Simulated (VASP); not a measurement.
# Cs2NaP (P4/mmm) in VASP: notebook

The runs below take Cs2NaP through relaxation of cell and atoms, single point, with PBE.

All numbers are computed with VASP 6.6.1; they aren't measurements. Logs are shortened: lines on timing, memory, paths and dates and some standing lists are left out, and cuts for length are marked.

## (1) The cell of the first run

The structure is tetragonal, space group P4/mmm (No. 123). The conventional cell has a = 6.260 Å, b = 6.260 Å, c = 4.431 Å, α = 90.00°, β = 90.00°, γ = 90.00°. Cs (site symmetry mmm) has 2 Na at 3.13 Å and 2 P at 3.13 Å within 4.1 Å. Within 4.1 Å of Na (site symmetry 4/mmm) lie 4 Cs at 3.13 Å. Within 4.1 Å of P (site symmetry 4/mmm) lie 4 Cs at 3.13 Å.

The cell was generated, and may not be a known phase.

## (2) Relaxation of cell and atoms, PBE

Contents of INCAR:

```
SYSTEM = Cs2NaP
PREC     = Accurate       ! precision mode
ENCUT    = 600            ! plane-wave cutoff, eV
EDIFF    = 1E-6           ! SCF threshold, eV
ISMEAR   = 0              ! smearing method
SIGMA    = 0.1            ! smearing width, eV
LREAL    = .FALSE.        ! projectors in reciprocal space
LASPH    = .TRUE.         ! aspherical terms in the spheres
NELM     = 60             ! most SCF steps
ALGO     = Normal         ! electronic algorithm
ISIF     = 3              ! what is computed and relaxed
LWAVE    = .FALSE.        ! write WAVECAR
LCHARG   = .FALSE.        ! write CHGCAR
GGA      = PE             ! functional
IBRION   = 2              ! ionic algorithm
NSW      = 90             ! ionic steps
EDIFFG   = -0.04          ! ionic threshold
```

Contents of KPOINTS:

```
regular mesh
0
G
  4 4 4
  0 0 0
```

Contents of POSCAR:

```
Cs2NaP
1.0
    6.2597221100      0.0000000000      0.0000000000
    0.0000000000      6.2597221100      0.0000000000
    0.0000000000      0.0000000000      4.4312268200
Cs Na P
2 1 1
Direct
    0.0000000000      0.5000000000      0.0000000000
    0.5000000000      0.0000000000      0.0000000000
    0.5000000000      0.5000000000      0.0000000000
    0.0000000000      0.0000000000      0.0000000000
```

Potentials or basis: VASP PAW PBE potentials, release 64 (Cs_sv, Na_pv, P).

Started as:

```bash
$ cat potpaw_PBE.64/Cs_sv/POTCAR potpaw_PBE.64/Na_pv/POTCAR potpaw_PBE.64/P/POTCAR > POTCAR
$ mpirun -np 1 vasp_std > vasp.out
```

OUTCAR:

```text
SYSTEM = Cs2NaP
   PREC = Accurate
   ENCUT = 600
   EDIFF = 1E-6
   ISMEAR = 0
   LREAL = .FALSE.
   LASPH = .TRUE.
   NELM = 60
   ISIF = 3
   GGA = PE
   IBRION = 2
   NSW = 90
   EDIFFG = -0.04

 ion  position               nearest neighbor table
   1  0.000  0.500  0.000-
   2  0.500  0.000  0.000-
   3  0.500  0.500  0.000-
   4  0.000  0.000  0.000-

  LATTYP: Found a simple tetragonal cell.
 ALAT       =     6.2597221100
 C/A-ratio  =     0.7078951337

  Lattice vectors:

 A1 = (   6.2597221100,   0.0000000000,   0.0000000000)
 A2 = (   0.0000000000,   6.2597221100,   0.0000000000)
 A3 = (   0.0000000000,   0.0000000000,   4.4312268200)

Analysis of symmetry for initial positions (statically):
=====================================================================
 Subroutine PRICEL returns:
 Original cell was already a primitive cell.

 Routine SETGRP: Setting up the symmetry group for a
 simple tetragonal supercell.

 Subroutine GETGRP returns: Found 16 space group operations
 (whereof 16 operations were pure point group operations)
 out of a pool of 16 trial point group operations.

The static configuration has the point symmetry D_4h.

Analysis of symmetry for dynamics (positions and initial velocities):
=====================================================================
 Subroutine PRICEL returns:
 Original cell was already a primitive cell.

 Routine SETGRP: Setting up the symmetry group for a
 simple tetragonal supercell.

 Subroutine GETGRP returns: Found 16 space group operations
 (whereof 16 operations were pure point group operations)
 out of a pool of 16 trial point group operations.

The dynamic configuration has the point symmetry D_4h.

 Subroutine INISYM returns: Found 16 space group operations
 (whereof 16 operations are pure point group operations),
 and found     1 'primitive' translations

----------------------------------------------------------------------------------------

                                     Primitive cell

  volume of cell :     173.6337

  direct lattice vectors                    reciprocal lattice vectors
     6.259722110  0.000000000  0.000000000     0.159751501  0.000000000  0.000000000
     0.000000000  6.259722110  0.000000000     0.000000000  0.159751501  0.000000000
     0.000000000  0.000000000  4.431226820     0.000000000  0.000000000  0.225671138

  length of vectors
     6.259722110  6.259722110  4.431226820     0.159751501  0.159751501  0.225671138

  position of ions in fractional coordinates (direct lattice)
     0.000000000  0.500000000  0.000000000
     0.500000000  0.000000000  0.000000000
     0.500000000  0.500000000  0.000000000
     0.000000000  0.000000000  0.000000000

  ion indices of the primitive-cell ions
   primitive index   ion index
                 1           1
                 2           2
                 3           3
                 4           4

----------------------------------------------------------------------------------------

 KPOINTS: regular mesh

Automatic generation of k-mesh.
 Grid dimensions read from file:
 generate k-points for:    4    4    4

 Generating k-lattice:

  Cartesian coordinates                     Fractional coordinates (reciprocal lattice)
     0.039937875  0.000000000  0.000000000     0.250000000  0.000000000  0.000000000
     0.000000000  0.039937875  0.000000000     0.000000000  0.250000000  0.000000000
     0.000000000  0.000000000  0.056417785     0.000000000  0.000000000  0.250000000

  Length of vectors
     0.039937875  0.039937875  0.056417785

  Shift w.r.t. Gamma in fractional coordinates (k-lattice)
     0.000000000  0.000000000  0.000000000

 Subroutine IBZKPT returns following result:
 ===========================================

 Found     18 irreducible k-points:

 Following reciprocal coordinates:
            Coordinates               Weight
  0.000000  0.000000  0.000000      1.000000
  0.250000  0.000000  0.000000      4.000000
  0.500000  0.000000  0.000000      2.000000
  0.250000  0.250000  0.000000      4.000000
  0.500000  0.250000  0.000000      4.000000
  0.500000  0.500000  0.000000      1.000000
[... 10 lines left out ...]
  0.500000  0.250000  0.500000      4.000000
  0.500000  0.500000  0.500000      1.000000
   k-points           NKPTS =     18   k-points in BZ     NKDIM =     18   number of bands    NBANDS=     19
   number of dos      NEDOS =    301   number of ions     NIONS =      4
   total plane-waves  NPLWV =  90000
   dimension x,y,z NGX =    50 NGY =   50 NGZ =   36
   dimension x,y,z NGXF=   100 NGYF=  100 NGZF=   72
   ions per type =               2   1   1
   NGX,Y,Z   is equivalent  to a cutoff of  13.28, 13.28, 13.51 a.u.
   NGXF,Y,Z  is equivalent  to a cutoff of  26.56, 26.56, 27.01 a.u.
 SYSTEM =  Cs2NaP
   PREC   = accura    normal or accurate (medium, high low for compatibility)
   ISTART =      0    job   : 0-new  1-cont  2-samecut
   ICHARG =      2    charge: 1-file 2-atom 10-const
   ISPIN  =      1    spin polarized calculation?
   LNONCOLLINEAR =      F non collinear calculations
   LSORBIT =      F    spin-orbit coupling
   LASPH  =      T    aspherical Exc in radial PAW
   ENCUT  =  600.0 eV  44.10 Ry    6.64 a.u.  12.50 12.50  8.85*2*pi/ulx,y,z
   NELM   =     60;   NELMIN=  2; NELMDL= -5     # of ELM steps
   EDIFF  = 0.1E-05   stopping-criterion for ELM
   LREAL  =      F    real-space projection
   EDIFFG = -.4E-01   stopping-criterion for IOM
   NSW    =     90    number of steps for IOM
   IBRION =      2    ionic relax: 0-MD 1-quasi-New 2-CG
   NFREE  =      1    steps in history (QN), initial steepest desc. (CG)
   ISIF   =      3    stress and relaxation
   ISYM   =      2    0-nonsym 1-usesym 2-fastsym
   POTIM  = 0.5000    time-step for ionic-motion
   TEBEG  =    0.0;   TEEND  =   0.0 temperature during run
   PSTRESS=    0.0 pullay stress
   NELECT =      30.0000    total number of electrons
   NUPDOWN=      -1.0000    fix difference up-down
   EMIN   =  10.00;   EMAX   =-10.00  energy-range for DOS
   EFERMI =   0.00;   METHOD = LEGACY
   ISMEAR =     0;   SIGMA  =   0.10  broadening in eV -4-tet -1-fermi 0-gaus
   EFERMI_NEDOS =   21; number of points for ismear=-14 and -15
   IALGO  =     38    algorithm
   IMIX   =      4    mixing-type and parameters
     AMIX     =   0.40;   BMIX     =  1.00
     AMIX_MAG =   1.60;   BMIX_MAG =  1.00
  volume/ion in A,a.u.               =      43.41       292.93
  Fermi-wavevector in a.u.,A,eV,Ry     =   0.911809  1.723069 11.311825  0.831396
  Thomas-Fermi vector in A             =   2.036132
   LORBIT       =      0    0 simple, 1 ext, 2 COOP (PROOUT), +10 PAW based schemes
   GGA     = PE    functional components
   LHFCALC =     F    Hartree Fock is set to
   AEXX    =    0.0000 exact exchange contribution
   IVDW    =     0    specifies the selected vdW correction
   LEPSILON=     F    determine dielectric tensor
   LRPA    =     F    only Hartree local field effects (RPA)
 conjugate gradient relaxation of ions
 non-spin polarized calculation
 Gauss-broadening in eV      SIGMA  =   0.10
  energy-cutoff  :      600.00
  volume of cell :      173.63
 maximum number of plane-waves:      5834
   NGX = 25   NGY = 25   NGZ = 17

--------------------------------------- Ionic step        1  -------------------------------------------

 number of electron      29.9999989 magnetization

 Free energy of the ion-electron system (eV)
  ---------------------------------------------------
  ext. energy  EPLUGINS =         0.00000000
  ---------------------------------------------------
  free energy    TOTEN  =        -5.73402953 eV

  energy without entropy =       -5.71433410  energy(sigma->0) =       -5.72418182

------------------------ aborting loop because EDIFF is reached ----------------------------------------

  FORCE on cell =-STRESS in cart. coord.  units (eV):
  Direction    XX          YY          ZZ          XY          YZ          ZX
  --------------------------------------------------------------------------------------
  -------------------------------------------------------------------------------------
  Total        6.9789226      6.9789226     -1.1668632      0.0000000      0.0000000      0.0000000
  in kB       64.3968869     64.3968869    -10.7670430      0.0000000      0.0000000      0.0000000
  external PRESSURE =      39.3422436 kB  Pullay stress =       0.0000000 kB
[... 95 lines left out ...]
  FREE ENERGIE OF THE ION-ELECTRON SYSTEM (eV)
  ---------------------------------------------------
  free  energy   TOTEN  =        -6.6199175164 eV

  energy  without entropy=       -6.5829405213  energy(sigma->0) =       -6.60142902

[... ionic steps 4 to 8 ...]

--------------------------------------- Ionic step        9  -------------------------------------------

 number of electron      29.9999980 magnetization

------------------------ aborting loop because EDIFF is reached ----------------------------------------

  FORCE on cell =-STRESS in cart. coord.  units (eV):
  Direction    XX          YY          ZZ          XY          YZ          ZX
  --------------------------------------------------------------------------------------
  -------------------------------------------------------------------------------------
  Total        0.0272731      0.0272731     -0.5345833      0.0000000      0.0000000     -0.0000000
  in kB        0.2053945      0.2053945     -4.0259582      0.0000000      0.0000000     -0.0000000
  external PRESSURE =      -1.2050564 kB  Pullay stress =       0.0000000 kB
[... 61 lines left out ...]
  energy  without entropy=       -6.6417245368  energy(sigma->0) =       -6.66158629

--------------------------------------- Ionic step       11  -------------------------------------------

 number of electron      29.9999986 magnetization

 Free energy of the ion-electron system (eV)
  ---------------------------------------------------
  ext. energy  EPLUGINS =         0.00000000
  ---------------------------------------------------
  free energy    TOTEN  =        -6.70745441 eV

  energy without entropy =       -6.66239956  energy(sigma->0) =       -6.68492698

 E-fermi :   0.8945     XC(G=0):  -6.8658

 val. band max:        0.8915255692   @ k =   0.2500   0.2500   0.2500
 cond. band min:       0.9242441587   @ k =   0.0000   0.0000   0.2500
 fundamental gap:      0.0327185895
 Fermi energy:         0.8945357289

 k-point     1 :       0.0000    0.0000    0.0000
  band No.  band energies     occupation
      1     -24.3358      2.00000
      2     -24.3358      2.00000
      3     -24.2482      2.00000
      4     -21.9720      2.00000
      5     -21.9605      2.00000
      6      -8.9751      2.00000
[... 11 lines left out ...]
     18       2.8497      0.00000
     19       2.9417      0.00000
[... 403 lines left out ...]
  FREE ENERGIE OF THE ION-ELECTRON SYSTEM (eV)
  ---------------------------------------------------
  free  energy   TOTEN  =        -6.7074544056 eV

  energy  without entropy=       -6.6623995582  energy(sigma->0) =       -6.68492698

 reached required accuracy - stopping structural energy minimisation
```

Wall time 5 min (1 thread of AMD EPYC 9R45 (Zen 5), shared host); peak memory 0.31 GiB.

Results:

```
Free energy                           : -6.7075 eV
Relaxed volume                        : 51.42 Å³/atom
Relaxed cell                          : a = 7.243 Å, b = 7.243 Å, c = 3.920 Å, α = 90.00°, β = 90.00°, γ = 90.00°
Space group after relaxing (to 0.1 Å) : P4/mmm (No. 123)
Energy gained by relaxing             : 243.4 meV/atom
Ionic steps                           : 11
Pressure after relaxing               : 0.0 GPa
Band gap on the k mesh                : zero (bands 15 and 16 overlap by 0.46 eV)
```

Step by step:
| step | energy change (eV) | largest force (eV/Å) | pressure (GPa) | volume (Å³) |
| --- | --- | --- | --- | --- |
| 1 | 0.0000 | 0.0000 | 3.93 | 173.63 |
| 2 | -0.7510 | 0.0000 | 0.95 | 201.22 |
| 3 | -0.8859 | 0.0000 | 0.13 | 216.55 |
| 4 | -0.8469 | 0.0000 | -0.81 | 248.46 |
| 5 | -0.9107 | 0.0000 | -0.34 | 229.34 |
| 6 | -0.9111 | 0.0000 | -0.30 | 227.78 |
| 7 | -0.9108 | 0.0000 | -0.26 | 226.64 |
| 8 | -0.9262 | 0.0000 | -0.23 | 223.17 |
| 9 | -0.9617 | 0.0000 | -0.12 | 212.74 |
| 10 | -0.9474 | 0.0000 | 0.43 | 191.94 |
| 11 | -0.9734 | 0.0000 | 0.00 | 205.67 |

Final structure:
```
Cs Na P
1.0
     7.24310    0.00000    0.00000
     0.00000    7.24310    0.00000
     0.00000    0.00000    3.92029
Cs Na P
2 1 1
Direct
  0.00000 0.50000 0.00000
  0.50000 0.00000 0.00000
  0.50000 0.50000 0.00000
  0.00000 0.00000 0.00000
```

Caveat: the volume moved by over 15 % at a fixed basis, so the end points are rough; semilocal functionals underestimate gaps, and a narrow one can read as zero; spin-orbit coupling is left out, which moves the levels of the heavy elements.

## (3) Single point, PBE

This run uses another cell than the first one, of 49.41 Å³/atom.

Contents of INCAR:

```
SYSTEM = Cs2NaP
  PREC = Accurate
  ENCUT = 520
  EDIFF = 1E-7
  ISMEAR = 0
  SIGMA = 0.1
  LREAL = .FALSE.
  LASPH = .TRUE.
  NELM = 80
  ALGO = Normal
  ISIF = 2
  LWAVE = .FALSE.
  LCHARG = .FALSE.
  GGA = PE
  NBANDS = 23
```

Contents of KPOINTS:

```
regular mesh
0
G
  8 8 12
  0 0 0
```

Contents of POSCAR:

```
Cs2NaP
1.0
    7.2607750784      0.0000000000      0.0000000000
    0.0000000000      7.2607750784      0.0000000000
    0.0000000000      0.0000000000      3.7489350400
Cs Na P
2 1 1
Direct
    0.0000000000      0.5000000000      0.0000000000
    0.5000000000      0.0000000000      0.0000000000
    0.5000000000      0.5000000000      0.0000000000
    0.0000000000      0.0000000000      0.0000000000
```

Potentials or basis: VASP PAW PBE potentials, release 64 (Cs_sv, Na_pv, P).

Started as:

```bash
$ cat potpaw_PBE.64/Cs_sv/POTCAR potpaw_PBE.64/Na_pv/POTCAR potpaw_PBE.64/P/POTCAR > POTCAR
$ mpirun -np 1 vasp_std > vasp.out
```

Run time: 4 min. Hardware: 1 thread of AMD EPYC 9R45 (Zen 5), shared host; peak memory 0.53 GiB.

It converged, with:

* Free energy: -6.8101 eV
* Pressure: 0.0 GPa
* Band gap on the k mesh: zero (bands 15 and 16 overlap by 0.53 eV)

Levels at points of the mesh, in eV from the Fermi level:
```csv
k point,band 12,band 13,band 14,band 15,band 16,band 17,band 18,band 19
"(0.00, 0.00, 0.00)",-8.42,-1.72,-0.34,-0.34,1.54,1.67,1.86,1.93
"(0.50, 0.00, 0.00)",-8.15,-1.50,-0.66,-0.44,0.55,1.57,1.63,2.04
"(0.50, 0.50, 0.00)",-7.95,-1.26,-1.26,-0.57,0.79,0.79,1.60,2.22
"(0.00, 0.00, 0.50)",-7.89,-1.19,0.33,0.33,0.74,1.23,1.23,1.28
"(0.50, 0.00, 0.50)",-7.69,-1.30,-0.32,0.25,0.46,1.49,1.53,2.15
"(0.50, 0.50, 0.50)",-7.52,-1.42,-0.38,-0.38,0.06,2.43,2.59,2.59
```

Caveat: spin-orbit coupling is left out, which moves the levels of the heavy elements.

The gap in the log of VASP goes by the Fermi energy; the results here count the filled bands.